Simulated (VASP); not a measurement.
Set up this calculation in VASP 6.6.1, as the native input.

* Task: single point
* Functional: PBE
* Potentials or basis: VASP PAW PBE potentials, release 64 (Au)
* Cutoff: 500 eV
* k mesh: 18 × 18 × 18
* Occupations: gaussian, width 0.1 eV
* Spin: no spin polarisation
* Dipole correction: no
* Further INCAR settings: ALGO = Normal; EDIFF = 1e-06; NBANDS = 12

The structure of Au lies in POSCAR:

```
Au
1.0
   -1.6506927285      1.6506927285      1.6506927285
    1.6506927285     -1.6506927285      1.6506927285
    1.6506927285      1.6506927285     -1.6506927285
Au
1
Direct
    0.0000000000      0.0000000000      0.0000000000
```

This isn't the form of Au at room conditions, which is fcc.

These files were run (other wordings do the same):

INCAR

```
  ALGO = Normal
  EDIFF = 1E-6
  ENCUT = 500
  GGA = PE
  GGA_COMPAT = F
  ISIF = 2
  ISMEAR = 0
  LASPH = T
  LCHARG = T
  LELF = T
  LREAL = F
  LVHAR = T
  LWAVE = F
  NBANDS = 12
  NELM = 120
  PREC = Accurate
  SIGMA = 0.1
```

KPOINTS

```
k-points
0
Gamma
  18 18 18
```

Potentials or basis: VASP PAW PBE potentials, release 64 (Au).

The run is started by

```console
$ cat potpaw_PBE.64/Au/POTCAR > POTCAR
$ mpirun -np 1 vasp_std > vasp.out
```

Results of the run:

```
Pressure               : -0.2 GPa
Band gap on the k mesh : zero (an odd number of electrons rules out a gap without spin polarisation)
```

Caveat: spin-orbit coupling is left out, which moves the levels of the heavy elements.

It took 26 s on 1 thread of Intel Xeon 8481C, on a shared host, peak memory 0.17 GiB.
